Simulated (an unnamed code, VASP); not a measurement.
SnH2 in VASP and in the unnamed code

```
CELL_PARAMETERS angstrom
3.36084 0.00000 0.00000
-1.68042 2.91057 0.00000
0.00000 0.00000 5.08919
ATOMIC_POSITIONS crystal
Sn 0.00000 0.00000 0.00000
H 0.00000 0.00000 0.41334
H 0.00000 0.00000 0.58666
```

Alike in both runs: task single point; functional PBE; k mesh 6 × 6 × 4; occupations gaussian, width 0.1 eV; no spin polarisation.

|  | VASP | unnamed code |
| --- | --- | --- |
| version | VASP 6.6.1 | unnamed code |
| potentials or method | VASP PAW PBE potentials, release 64 (Sn_d, H), cutoff 500 eV | scalar-relativistic, plane waves, PAW |
| valence electrons in the cell | 16 | 16 |

The unnamed code gave:

```
gap on the k mesh at the Fermi level (eV)                     : none
pressure (GPa)                                                : -0.7
traceless stress, the component that is largest in VASP (GPa) : 3.26
rms of the force components (eV/Å)                            : 0.260
```

Q: What did VASP give for the same quantities?

A: gap on the k mesh at the Fermi level (eV): none; pressure (GPa): -0.8; traceless stress, the component that is largest in VASP (GPa): 3.29; rms of the force components (eV/Å): 0.257.

Atom by atom the forces differ by 0.003 eV/Å (rms over components). A gap of «none» marks a metal or a gap that the smearing closes.

Time and hardware:

|  | VASP | unnamed code |
| --- | --- | --- |
| wall time | not given | 0.97 s |
| run on | 1 core | 1 thread |
| processor | Intel Xeon 8259CL | Arm Neoverse V1 |
| launch command | `mpirun -np 1 vasp_std > vasp.out` | `dft run input.yaml --threads 1 --pin off --max-ram 2560MiB --backend cpu --events-out ev --progress --plain --runs-dir out` |

Each run was timed once on a host shared with other jobs, which can slow it. A time includes anything else that the run computed. The unnamed code was a development build. These times show the scale of the cost.
